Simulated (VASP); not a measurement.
Set up this calculation in VASP 6.6.1, as the native input.

- Task: single point
- Functional: PBE
- Potentials or basis: VASP PAW PBE potentials, release 64 (Co, Sn_d)
- Cutoff: 520 eV
- k mesh: 6 × 6 × 6
- Occupations: gaussian, width 0.1 eV
- Spin: no spin polarisation
- Dipole correction: no
- Further INCAR settings: ALGO = Fast; EDIFF = 1e-06; NBANDS = 18

The structure of CoSn lies in POSCAR:

```
CoSn
1.0
    0.0000000000      2.8638362972      2.8638362972
    2.8638362972      0.0000000000      2.8638362972
    2.8638362972      2.8638362972      0.0000000000
Co Sn
1 1
Direct
    0.0000000000      0.0000000000      0.0000000000
    0.7500000000      0.7500000000      0.7500000000
```

One way to write it, as run:

INCAR

```
SYSTEM = CoSn
ALGO     = Fast           ! electronic algorithm
EDIFF    = 1E-6           ! SCF threshold, eV
ENCUT    = 520            ! plane-wave cutoff, eV
GGA      = PE             ! functional
ISIF     = 2              ! what is computed and relaxed
ISMEAR   = 0              ! smearing method
LASPH    = .True.         ! aspherical terms in the spheres
LCHARG   = .False.        ! write CHGCAR
LREAL    = .False.        ! projectors in reciprocal space
LWAVE    = .False.        ! write WAVECAR
NBANDS   = 18             ! bands
NELM     = 60             ! most SCF steps
PREC     = Accurate       ! precision mode
SIGMA    = 0.1            ! smearing width, eV
```

KPOINTS

```
k-points
0
Gamma
  6 6 6
  0 0 0
```

Potentials or basis: VASP PAW PBE potentials, release 64 (Co, Sn_d).

Command:

```sh
$ cat potpaw_PBE.64/Co/POTCAR potpaw_PBE.64/Sn_d/POTCAR > POTCAR
$ mpirun -np 1 vasp_std > vasp.out
```

Results of the run:

```yaml
Pressure: -0.2 GPa
Band_gap_on_the_k_mesh: zero (an odd number of electrons rules out a gap without spin polarisation)
```

Caveat: spin-orbit coupling is left out, which moves the levels of the heavy elements; the run has no spin polarisation.

It took 9 s on 1 thread of Intel(R) Xeon(R) 6975P-C (Granite Rapids), with other jobs on the host, peak memory 0.16 GiB.
